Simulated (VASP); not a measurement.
# Rh (Fm-3m) in VASP: relaxation of cell and atoms with LDA

Aim: the relaxation of cell and atoms of Rh with LDA.

Program: VASP 6.6.1. These are calculated values, not measurements. Logs are shortened: lines on timing, memory, paths and dates and some standing lists are left out, and cuts for length are marked.

## 1. The cell of the first run

It takes space group Fm-3m (No. 225, cubic). Conventional cell: a = 3.803 Å, b = 3.803 Å, c = 3.803 Å, α = 90.00°, β = 90.00°, γ = 90.00°. Rh (site symmetry m-3m) has 12 Rh at 2.69 Å within 3.5 Å.

## 2. Relaxation of cell and atoms, LDA

Input file INCAR:

```
ALGO = Normal ; EDIFF = 1E-7
EDIFFG = -0.005 ; ENCUT = 500
GGA = CA ; GGA_COMPAT = False
IBRION = 2 ; ISIF = 3
ISMEAR = -1 ; LASPH = True
LCHARG = False ; LREAL = False
LWAVE = False ; NELM = 120
NELMIN = 4 ; NSW = 60
PREC = Accurate ; SIGMA = 0.05
```

Input file KPOINTS:

```
k-points
0
Gamma
  17 17 17
```

Input file POSCAR:

```
Rh
1.0
    0.0000000000      1.9014762304      1.9014762304
    1.9014762304      0.0000000000      1.9014762304
    1.9014762304      1.9014762304      0.0000000000
Rh
1
Direct
    0.0000000000      0.0000000000      0.0000000000
```

Potentials or basis: VASP PAW LDA potentials, release 64 (Rh_pv).

Run with:

```console
$ cat potpaw_LDA.64/Rh_pv/POTCAR > POTCAR
$ mpirun -np 1 vasp_std > vasp.out
```

OUTCAR:

```text
EDIFF = 1E-7
   EDIFFG = -0.005
   ENCUT = 500
   GGA = CA
   IBRION = 2
   ISIF = 3
   ISMEAR = -1
   LASPH = True
   LREAL = False
   NELM = 120
   NELMIN = 4
   NSW = 60
   PREC = Accurate

 ion  position               nearest neighbor table
   1  0.000  0.000  0.000-

  LATTYP: Found a face centered cubic cell.
 ALAT       =     3.8029524608

  Lattice vectors:

 A1 = (   0.0000000000,   1.9014762304,   1.9014762304)
 A2 = (   1.9014762304,   0.0000000000,   1.9014762304)
 A3 = (   1.9014762304,   1.9014762304,   0.0000000000)

Analysis of symmetry for initial positions (statically):
=====================================================================
 Subroutine PRICEL returns:
 Original cell was already a primitive cell.

 Routine SETGRP: Setting up the symmetry group for a
 face centered cubic supercell.

 Subroutine GETGRP returns: Found 48 space group operations
 (whereof 48 operations were pure point group operations)
 out of a pool of 48 trial point group operations.

The static configuration has the point symmetry O_h .

Analysis of symmetry for dynamics (positions and initial velocities):
=====================================================================
 Subroutine PRICEL returns:
 Original cell was already a primitive cell.

 Routine SETGRP: Setting up the symmetry group for a
 face centered cubic supercell.

 Subroutine GETGRP returns: Found 48 space group operations
 (whereof 48 operations were pure point group operations)
 out of a pool of 48 trial point group operations.

The dynamic configuration has the point symmetry O_h .

 Subroutine INISYM returns: Found 48 space group operations
 (whereof 48 operations are pure point group operations),
 and found     1 'primitive' translations

----------------------------------------------------------------------------------------

                                     Primitive cell

  volume of cell :      13.7500

  direct lattice vectors                    reciprocal lattice vectors
     0.000000000  1.901476230  1.901476230    -0.262953589  0.262953589  0.262953589
     1.901476230  0.000000000  1.901476230     0.262953589 -0.262953589  0.262953589
     1.901476230  1.901476230  0.000000000     0.262953589  0.262953589 -0.262953589

  length of vectors
     2.689093474  2.689093474  2.689093474     0.455448977  0.455448977  0.455448977

  position of ions in fractional coordinates (direct lattice)
     0.000000000  0.000000000  0.000000000

  ion indices of the primitive-cell ions
   primitive index   ion index
                 1           1

----------------------------------------------------------------------------------------

 KPOINTS: k-points

Automatic generation of k-mesh.
 Grid dimensions read from file:
 generate k-points for:   17   17   17

 Generating k-lattice:

  Cartesian coordinates                     Fractional coordinates (reciprocal lattice)
    -0.015467858  0.015467858  0.015467858     0.058823529  0.000000000  0.000000000
     0.015467858 -0.015467858  0.015467858     0.000000000  0.058823529  0.000000000
     0.015467858  0.015467858 -0.015467858     0.000000000  0.000000000  0.058823529

  Length of vectors
     0.026791116  0.026791116  0.026791116

  Shift w.r.t. Gamma in fractional coordinates (k-lattice)
     0.000000000  0.000000000  0.000000000

 Subroutine IBZKPT returns following result:
 ===========================================

 Found    165 irreducible k-points:

 Following reciprocal coordinates:
            Coordinates               Weight
  0.000000  0.000000  0.000000      1.000000
  0.058824  0.000000  0.000000      8.000000
  0.117647  0.000000  0.000000      8.000000
  0.176471  0.000000  0.000000      8.000000
  0.235294  0.000000  0.000000      8.000000
  0.294118  0.000000  0.000000      8.000000
[... 16 lines left out ...]
 -0.176471  0.058824  0.000000     24.000000
 -0.117647  0.058824  0.000000     24.000000
 [... further k-points ...]
   k-points           NKPTS =    165   k-points in BZ     NKDIM =    165   number of bands    NBANDS=     11
   number of dos      NEDOS =    301   number of ions     NIONS =      1
   total plane-waves  NPLWV =   8000
   dimension x,y,z NGX =    20 NGY =   20 NGZ =   20
   dimension x,y,z NGXF=    40 NGYF=   40 NGZF=   40
   ions per type =               1
   NGX,Y,Z   is equivalent  to a cutoff of  12.36, 12.36, 12.36 a.u.
   NGXF,Y,Z  is equivalent  to a cutoff of  24.73, 24.73, 24.73 a.u.
 SYSTEM =  unknown system
   PREC   = accura    normal or accurate (medium, high low for compatibility)
   ISTART =      0    job   : 0-new  1-cont  2-samecut
   ICHARG =      2    charge: 1-file 2-atom 10-const
   ISPIN  =      1    spin polarized calculation?
   LNONCOLLINEAR =      F non collinear calculations
   LSORBIT =      F    spin-orbit coupling
   LASPH  =      T    aspherical Exc in radial PAW
   ENCUT  =  500.0 eV  36.75 Ry    6.06 a.u.   4.90  4.90  4.90*2*pi/ulx,y,z
   NELM   =    120;   NELMIN=  4; NELMDL= -5     # of ELM steps
   EDIFF  = 0.1E-06   stopping-criterion for ELM
   LREAL  =      F    real-space projection
   EDIFFG = -.5E-02   stopping-criterion for IOM
   NSW    =     60    number of steps for IOM
   IBRION =      2    ionic relax: 0-MD 1-quasi-New 2-CG
   NFREE  =      1    steps in history (QN), initial steepest desc. (CG)
   ISIF   =      3    stress and relaxation
   ISYM   =      2    0-nonsym 1-usesym 2-fastsym
   POTIM  = 0.5000    time-step for ionic-motion
   TEBEG  =    0.0;   TEEND  =   0.0 temperature during run
   PSTRESS=    0.0 pullay stress
   NELECT =      15.0000    total number of electrons
   NUPDOWN=      -1.0000    fix difference up-down
   EMIN   =  10.00;   EMAX   =-10.00  energy-range for DOS
   EFERMI =   0.00;   METHOD = LEGACY
   ISMEAR =    -1;   SIGMA  =   0.05  broadening in eV -4-tet -1-fermi 0-gaus
   EFERMI_NEDOS =   21; number of points for ismear=-14 and -15
   IALGO  =     38    algorithm
   IMIX   =      4    mixing-type and parameters
     AMIX     =   0.40;   BMIX     =  1.00
     AMIX_MAG =   1.60;   BMIX_MAG =  1.00
  volume/ion in A,a.u.               =      13.75        92.79
  Fermi-wavevector in a.u.,A,eV,Ry     =   1.685276  3.184710 38.642654  2.840155
  Thomas-Fermi vector in A             =   2.768149
   LORBIT       =      0    0 simple, 1 ext, 2 COOP (PROOUT), +10 PAW based schemes
   GGA     = CA    functional components
   LHFCALC =     F    Hartree Fock is set to
   AEXX    =    0.0000 exact exchange contribution
   IVDW    =     0    specifies the selected vdW correction
   LEPSILON=     F    determine dielectric tensor
   LRPA    =     F    only Hartree local field effects (RPA)
 conjugate gradient relaxation of ions
 non-spin polarized calculation
  energy-cutoff  :      500.00
  volume of cell :       13.75
 maximum number of plane-waves:       360
   NGX =  9   NGY =  9   NGZ =  9

--------------------------------------- Ionic step        1  -------------------------------------------

 number of electron      15.0000007 magnetization

 Free energy of the ion-electron system (eV)
  ---------------------------------------------------
  ext. energy  EPLUGINS =         0.00000000
  ---------------------------------------------------
  free energy    TOTEN  =        -8.67412682 eV

  energy without entropy =       -8.66534565  energy(sigma->0) =       -8.66973623

------------------------ aborting loop because EDIFF is reached ----------------------------------------

  FORCE on cell =-STRESS in cart. coord.  units (eV):
  Direction    XX          YY          ZZ          XY          YZ          ZX
  --------------------------------------------------------------------------------------
  -------------------------------------------------------------------------------------
  Total       -0.8919277     -0.8919277     -0.8919277      0.0000000      0.0000000      0.0000000
  in kB     -103.9291859   -103.9291859   -103.9291859      0.0000000      0.0000000      0.0000000
  external PRESSURE =    -103.9291859 kB  Pullay stress =       0.0000000 kB
[... 195 lines left out ...]
  energy  without entropy=       -8.6823583475  energy(sigma->0) =       -8.68642945

--------------------------------------- Ionic step        7  -------------------------------------------

 number of electron      15.0000003 magnetization

 Free energy of the ion-electron system (eV)
  ---------------------------------------------------
  ext. energy  EPLUGINS =         0.00000000
  ---------------------------------------------------
  free energy    TOTEN  =        -8.69051718 eV

  energy without entropy =       -8.68239502  energy(sigma->0) =       -8.68645610

 E-fermi :  12.3949     XC(G=0): -14.5820

 val. band max:       12.3743459135   @ k =   0.4118   0.2353   0.0588
 cond. band min:      12.4092479203   @ k =   0.4118   0.2941   0.0588
 fundamental gap:      0.0349020069
 Fermi energy:        12.3948890459

 k-point     1 :       0.0000    0.0000    0.0000
  band No.  band energies     occupation
      1     -33.8338      2.00000
      2     -33.8338      2.00000
      3     -33.8338      2.00000
      4       4.0923      2.00000
      5       9.1038      2.00000
      6       9.1038      2.00000
      7       9.1038      2.00000
      8      11.3542      2.00000
      9      11.3542      2.00000
     10      28.3018      0.00000
     11      32.6448      0.00000
[... 309 lines left out ...]
 k-point    24 :      -0.1176    0.0588    0.0000
  band No.  band energies     occupation
      1     -33.9988      2.00000
      2     -33.8772      2.00000
      3     -33.8485      2.00000
      4       4.9540      2.00000
      5       8.7227      2.00000
      6       9.4134      2.00000
      7       9.4554      2.00000
      8      11.0121      2.00000
      9      11.4327      2.00000
     10      29.5056      0.00000
     11      30.9994      0.00000

 [... further k-points ...]
[... 5 lines left out ...]
  --------------------------------------------------------------------------------------
  -------------------------------------------------------------------------------------
  Total       -0.0004013     -0.0004013     -0.0004013      0.0000000     -0.0000000      0.0000000
  in kB       -0.0484819     -0.0484819     -0.0484819      0.0000000     -0.0000000      0.0000000
  external PRESSURE =      -0.0484819 kB  Pullay stress =       0.0000000 kB
[... 16 lines left out ...]
  FREE ENERGIE OF THE ION-ELECTRON SYSTEM (eV)
  ---------------------------------------------------
  free  energy   TOTEN  =        -8.6905171752 eV

  energy  without entropy=       -8.6823950234  energy(sigma->0) =       -8.68645610

 reached required accuracy - stopping structural energy minimisation
```

It took 67 s on 1 thread of Intel Xeon 8481C, shared host; peak memory 0.15 GiB.

What came out:

| Property | Result |
| --- | --- |
| Free energy | -8.6905 eV |
| Relaxed volume | 13.26 Å³/atom |
| Relaxed cell | a = 2.657 Å, b = 2.657 Å, c = 2.657 Å, α = 60.00°, β = 60.00°, γ = 60.00° |
| Space group after relaxing (to 0.1 Å) | Fm-3m (No. 225) |
| Energy gained by relaxing | 16.4 meV/atom |
| Ionic steps | 7 |
| Pressure after relaxing | 0.0 GPa |
| Band gap on the k mesh | zero (an odd number of electrons rules out a gap without spin polarisation) |

Step by step:
```tsv
step	energy change (eV)	largest force (eV/Å)	pressure (GPa)	volume (Å³)
1	0.0000	0.0000	-10.39	13.75
2	0.1157	0.0000	38.46	12.05
3	-0.0164	0.0000	-0.41	13.28
4	-0.0164	0.0000	-0.07	13.26
5	-0.0164	0.0000	0.16	13.26
6	-0.0164	0.0000	-0.35	13.28
7	-0.0164	0.0000	0.00	13.26
```

Final structure:
```
Rh
1.0
     0.00000    1.87872    1.87872
     1.87872    0.00000    1.87872
     1.87872    1.87872    0.00000
Rh
1
Direct
  0.00000 0.00000 0.00000
```

Levels at points of the mesh, in eV from the Fermi level:
| k point | band 5 | band 6 | band 7 | band 8 | band 9 | band 10 |
| --- | --- | --- | --- | --- | --- | --- |
| (0.00, 0.00, 0.00) | -3.29 | -3.29 | -3.29 | -1.04 | -1.04 | 15.91 |

The gap in the log of VASP goes by the Fermi energy; the results here count the filled bands.